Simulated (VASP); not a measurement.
# Si (I4/mmm) in VASP: single point with PBE

Aim: the single point of Si with PBE.

Program: VASP 6.6.1. These are calculated values, not measurements. Logs are shortened: lines on timing, memory, paths and dates and some standing lists are left out, and cuts for length are marked.

**1. The cell of the first run**

The structure is tetragonal, space group I4/mmm (No. 139). The conventional cell has a = 6.749 Å, b = 6.749 Å, c = 3.593 Å, α = 90.00°, β = 90.00°, γ = 90.00°. Si (site symmetry m2m) has 4 Si at 2.25 to 2.41 Å within 3.0 Å.

**2. Single point, PBE**

The input, INCAR:

```
PREC = Accurate
ENCUT = 500
EDIFF = 1E-6
ISMEAR = 0
SIGMA = 0.05
LREAL = False
LASPH = True
NELM = 120
ALGO = Normal
ISIF = 2
LWAVE = False
LCHARG = False
GGA = PE
NBANDS = 16
GGA_COMPAT = False
```

The input, KPOINTS:

```
regular mesh
0
Gamma
  18 18 18
```

The input, POSCAR:

```
Si
1.0
   -3.3743268344      3.3743268344      1.7964916066
    3.3743268344     -3.3743268344      1.7964916066
    3.3743268344      3.3743268344     -1.7964916066
Si
4
Direct
    0.1786105079      0.1786105079      0.3572210158
    0.8213894921      0.8213894921      0.6427789842
    0.1786105079      0.8213894921      0.0000000000
    0.8213894921      0.1786105079      0.0000000000
```

Potentials or basis: VASP PAW PBE potentials, release 64 (Si).

Run with:

```bash
$ cat potpaw_PBE.64/Si/POTCAR > POTCAR
$ mpirun -np 1 vasp_std > vasp.out
```

OUTCAR:

```text
PREC = Accurate
   ENCUT = 500
   EDIFF = 1E-6
   ISMEAR = 0
   LREAL = False
   LASPH = True
   NELM = 120
   ISIF = 2
   GGA = PE

 ion  position               nearest neighbor table
   1  0.179  0.179  0.357-   2 2.25   2 2.25   3 2.41   4 2.41
   2  0.821  0.821  0.643-   1 2.25   1 2.25   4 2.41   3 2.41
   3  0.179  0.821  0.000-   4 2.25   4 2.25   2 2.41   1 2.41
   4  0.821  0.179  0.000-   3 2.25   3 2.25   2 2.41   1 2.41

  LATTYP: Found a body centered tetragonal cell.
 ALAT       =     6.7486536688
 C/A-ratio  =     0.5324000000

  Lattice vectors:

 A1 = (  -3.3743268344,   3.3743268344,   1.7964916066)
 A2 = (   3.3743268344,  -3.3743268344,   1.7964916066)
 A3 = (   3.3743268344,   3.3743268344,  -1.7964916066)

Analysis of symmetry for initial positions (statically):
=====================================================================
 Subroutine PRICEL returns:
 Original cell was already a primitive cell.

 Routine SETGRP: Setting up the symmetry group for a
 body centered tetragonal supercell.

 Subroutine GETGRP returns: Found 16 space group operations
 (whereof 16 operations were pure point group operations)
 out of a pool of 16 trial point group operations.

The static configuration has the point symmetry D_4h.

Analysis of symmetry for dynamics (positions and initial velocities):
=====================================================================
 Subroutine PRICEL returns:
 Original cell was already a primitive cell.

 Routine SETGRP: Setting up the symmetry group for a
 body centered tetragonal supercell.

 Subroutine GETGRP returns: Found 16 space group operations
 (whereof 16 operations were pure point group operations)
 out of a pool of 16 trial point group operations.

The dynamic configuration has the point symmetry D_4h.

 Subroutine INISYM returns: Found 16 space group operations
 (whereof 16 operations are pure point group operations),
 and found     1 'primitive' translations

----------------------------------------------------------------------------------------

                                     Primitive cell

  volume of cell :      81.8200

  direct lattice vectors                    reciprocal lattice vectors
    -3.374326834  3.374326834  1.796491607     0.000000000  0.148177703  0.278320254
     3.374326834 -3.374326834  1.796491607     0.148177703  0.000000000  0.278320254
     3.374326834  3.374326834 -1.796491607     0.148177703  0.148177703  0.000000000

  length of vectors
     5.098974923  5.098974923  5.098974923     0.315307462  0.315307462  0.209554917

  position of ions in fractional coordinates (direct lattice)
     0.178610508  0.178610508  0.357221016
     0.821389492  0.821389492  0.642778984
     0.178610508  0.821389492  0.000000000
     0.821389492  0.178610508  0.000000000

  ion indices of the primitive-cell ions
   primitive index   ion index
                 1           1
                 2           2
                 3           3
                 4           4

----------------------------------------------------------------------------------------

 KPOINTS: regular mesh

Automatic generation of k-mesh.
 Grid dimensions read from file:
 generate k-points for:   18   18   18

 Generating k-lattice:

  Cartesian coordinates                     Fractional coordinates (reciprocal lattice)
     0.000000000  0.008232095  0.015462236     0.055555556  0.000000000  0.000000000
     0.008232095  0.000000000  0.015462236     0.000000000  0.055555556  0.000000000
     0.008232095  0.008232095  0.000000000     0.000000000  0.000000000  0.055555556

  Length of vectors
     0.017517081  0.017517081  0.011641940

  Shift w.r.t. Gamma in fractional coordinates (k-lattice)
     0.000000000  0.000000000  0.000000000

 Subroutine IBZKPT returns following result:
 ===========================================

 Found    480 irreducible k-points:

 Following reciprocal coordinates:
            Coordinates               Weight
  0.000000  0.000000  0.000000      1.000000
  0.055556 -0.000000  0.000000      8.000000
  0.111111 -0.000000  0.000000      8.000000
  0.166667  0.000000  0.000000      8.000000
  0.222222 -0.000000  0.000000      8.000000
  0.277778 -0.000000  0.000000      8.000000
[... 16 lines left out ...]
 -0.277778  0.055556 -0.000000     16.000000
 -0.222222  0.055556 -0.000000     16.000000
 [... further k-points ...]
   k-points           NKPTS =    480   k-points in BZ     NKDIM =    480   number of bands    NBANDS=     16
   number of dos      NEDOS =    301   number of ions     NIONS =      4
   total plane-waves  NPLWV =  64000
   dimension x,y,z NGX =    40 NGY =   40 NGZ =   40
   dimension x,y,z NGXF=    80 NGYF=   80 NGZF=   80
   ions per type =               4
   NGX,Y,Z   is equivalent  to a cutoff of  13.04, 13.04, 13.04 a.u.
   NGXF,Y,Z  is equivalent  to a cutoff of  26.08, 26.08, 26.08 a.u.
 SYSTEM =  unknown system
   PREC   = accura    normal or accurate (medium, high low for compatibility)
   ISTART =      0    job   : 0-new  1-cont  2-samecut
   ICHARG =      2    charge: 1-file 2-atom 10-const
   ISPIN  =      1    spin polarized calculation?
   LNONCOLLINEAR =      F non collinear calculations
   LSORBIT =      F    spin-orbit coupling
   LASPH  =      T    aspherical Exc in radial PAW
   ENCUT  =  500.0 eV  36.75 Ry    6.06 a.u.   9.30  9.30  9.30*2*pi/ulx,y,z
   NELM   =    120;   NELMIN=  2; NELMDL= -5     # of ELM steps
   EDIFF  = 0.1E-05   stopping-criterion for ELM
   LREAL  =      F    real-space projection
[... 7 lines left out ...]
   TEBEG  =    0.0;   TEEND  =   0.0 temperature during run
   PSTRESS=    0.0 pullay stress
   NELECT =      16.0000    total number of electrons
   NUPDOWN=      -1.0000    fix difference up-down
   EMIN   =  10.00;   EMAX   =-10.00  energy-range for DOS
   EFERMI =   0.00;   METHOD = LEGACY
   ISMEAR =     0;   SIGMA  =   0.05  broadening in eV -4-tet -1-fermi 0-gaus
   EFERMI_NEDOS =   21; number of points for ismear=-14 and -15
   IALGO  =     38    algorithm
   IMIX   =      4    mixing-type and parameters
     AMIX     =   0.40;   BMIX     =  1.00
     AMIX_MAG =   1.60;   BMIX_MAG =  1.00
  volume/ion in A,a.u.               =      20.46       138.04
  Fermi-wavevector in a.u.,A,eV,Ry     =   0.950229  1.795673 12.285182  0.902935
  Thomas-Fermi vector in A             =   2.078586
   LORBIT       =      0    0 simple, 1 ext, 2 COOP (PROOUT), +10 PAW based schemes
   GGA     = PE    functional components
   LHFCALC =     F    Hartree Fock is set to
   AEXX    =    0.0000 exact exchange contribution
   IVDW    =     0    specifies the selected vdW correction
   LEPSILON=     F    determine dielectric tensor
   LRPA    =     F    only Hartree local field effects (RPA)
 non-spin polarized calculation
 Gauss-broadening in eV      SIGMA  =   0.05
  energy-cutoff  :      500.00
  volume of cell :       81.82
 maximum number of plane-waves:      2102
 NGX is ok and might be reduce to    40

 number of electron      16.0000000 magnetization

 Free energy of the ion-electron system (eV)
  ---------------------------------------------------
  ext. energy  EPLUGINS =         0.00000000
  ---------------------------------------------------
  free energy    TOTEN  =       -21.00155950 eV

  energy without entropy =      -21.00148777  energy(sigma->0) =      -21.00152364

 E-fermi :   5.8663     XC(G=0):  -9.2249

 val. band max:        5.8510582302   @ k =   0.5000   0.5000   0.4444
 cond. band min:       5.8751881253   @ k =   0.5000   0.5000   0.5000
 fundamental gap:      0.0241298951
 Fermi energy:         5.8663202556

 k-point     1 :       0.0000    0.0000    0.0000
  band No.  band energies     occupation
      1      -6.4925      2.00000
      2      -2.6774      2.00000
      3       0.0851      2.00000
      4       0.0851      2.00000
      5       1.8998      2.00000
      6       4.7761      2.00000
[... 8 lines left out ...]
     15      12.0778      0.00000
     16      13.0771      0.00000

 k-point     2 :       0.0556   -0.0000    0.0000
  band No.  band energies     occupation
      1      -6.4534      2.00000
      2      -2.6735      2.00000
      3       0.0553      2.00000
      4       0.1435      2.00000
      5       1.9391      2.00000
      6       4.5069      2.00000
[... 8 lines left out ...]
     15      11.7489      0.00000
     16      13.3249      0.00000

 k-point     3 :       0.1111   -0.0000    0.0000
  band No.  band energies     occupation
      1      -6.3365      2.00000
      2      -2.6571      2.00000
      3      -0.0304      2.00000
      4       0.3054      2.00000
      5       2.0408      2.00000
      6       3.8697      2.00000
[... 8 lines left out ...]
     15      11.1751      0.00000
     16      14.0034      0.00000

 k-point     4 :       0.1667    0.0000    0.0000
  band No.  band energies     occupation
      1      -6.1433      2.00000
      2      -2.6174      2.00000
      3      -0.1716      2.00000
      4       0.5255      2.00000
      5       2.1652      2.00000
      6       3.1198      2.00000
[... 8 lines left out ...]
     15      10.8980      0.00000
     16      13.4836      0.00000
[... 324 lines left out ...]
 k-point    22 :      -0.3333    0.0556   -0.0000
  band No.  band energies     occupation
      1      -5.4479      2.00000
      2      -2.6215      2.00000
      3      -0.8892      2.00000
      4       0.8007      2.00000
      5       1.7534      2.00000
      6       2.5340      2.00000
[... 8 lines left out ...]
     15      12.4806      0.00000
     16      13.1399      0.00000

 k-point    23 :      -0.2778    0.0556   -0.0000
  band No.  band energies     occupation
      1      -5.7968      2.00000
      2      -2.7358      2.00000
      3      -0.5581      2.00000
      4       0.9003      2.00000
      5       2.3067      2.00000
      6       2.4984      2.00000
[... 8 lines left out ...]
     15      11.8392      0.00000
     16      12.4241      0.00000

 k-point    24 :      -0.2222    0.0556   -0.0000
  band No.  band energies     occupation
      1      -6.0785      2.00000
      2      -2.7966      2.00000
      3      -0.3283      2.00000
      4       0.7249      2.00000
      5       2.3948      2.00000
      6       3.0194      2.00000
[... 8 lines left out ...]
     15      11.1572      0.00000
     16      12.9465      0.00000

 [... further k-points ...]

------------------------ aborting loop because EDIFF is reached ----------------------------------------

  FORCE on cell =-STRESS in cart. coord.  units (eV):
  Direction    XX          YY          ZZ          XY          YZ          ZX
  --------------------------------------------------------------------------------------
  -------------------------------------------------------------------------------------
  Total        0.2100690      0.2100690      8.5405400      0.0000000      0.0000000      0.0000000
  in kB        4.1135147      4.1135147    167.2385663      0.0000000      0.0000000      0.0000000
  external PRESSURE =      58.4885319 kB  Pullay stress =       0.0000000 kB

 VOLUME and BASIS-vectors are now :
 -----------------------------------------------------------------------------
  energy-cutoff  :      500.00
  volume of cell :       81.82
      direct lattice vectors                 reciprocal lattice vectors
    -3.374326834  3.374326834  1.796491607     0.000000000  0.148177703  0.278320254
     3.374326834 -3.374326834  1.796491607     0.148177703  0.000000000  0.278320254
     3.374326834  3.374326834 -1.796491607     0.148177703  0.148177703  0.000000000

 POSITION                                       TOTAL-FORCE (eV/Angst)
 -----------------------------------------------------------------------------------
      1.20538      1.20538     -0.00000        -0.662523     -0.662523     -0.000000
      2.16895      2.16895      1.79649         0.662523      0.662523      0.000000
      2.16895     -2.16895      1.79649         0.662523     -0.662523      0.000000
     -2.16895      2.16895      1.79649        -0.662523      0.662523      0.000000
 -----------------------------------------------------------------------------------
    total drift:                               -0.000000     -0.000000      0.000000

  FREE ENERGIE OF THE ION-ELECTRON SYSTEM (eV)
  ---------------------------------------------------
  free  energy   TOTEN  =       -21.0015595039 eV

  energy  without entropy=      -21.0014877682  energy(sigma->0) =      -21.00152364
```

Wall time 10 min (1 thread of Intel Xeon 8259CL, shared host); peak memory 0.55 GiB.

What came out:

- Free energy: -21.0016 eV
- Pressure: 5.8 GPa
- Largest force: 0.937 eV/Å
- Band gap on the k mesh: 0.01 eV (least direct gap 1.19 eV)

Forces on the atoms (eV/Å):
```
Si  -0.663 -0.663  0.000
Si   0.663  0.663  0.000
Si   0.663 -0.663  0.000
Si  -0.663  0.663  0.000
```

Stress tensor (GPa, compression positive):
```
 0.41  0.00  0.00
 0.00  0.41  0.00
 0.00  0.00 16.72
```

Levels at points of the mesh, in eV from the valence-band top:
```csv
k point,band 4,band 5,band 6,band 7,band 8,band 9,band 10,band 11,band 12,band 13
"(0.00, 0.00, 0.00)",-5.79,-3.98,-1.10,-1.10,-0.56,1.11,1.11,2.10,2.86,2.86
"(0.50, 0.00, 0.00)",-6.50,-4.59,-3.65,-2.39,-1.77,0.65,2.02,2.74,3.28,3.86
"(0.50, 0.50, 0.00)",-5.11,-3.16,-2.39,-1.52,-1.20,1.76,2.32,2.52,3.57,4.71
"(0.50, 0.50, 0.50)",-5.27,-2.37,-0.24,-0.24,0.00,1.19,2.69,2.85,4.46,4.77
```

Caveat: the stress differs along the axes, from 0 to 17 GPa; the smearing spreads over this small gap. A k mesh can miss the band edges.
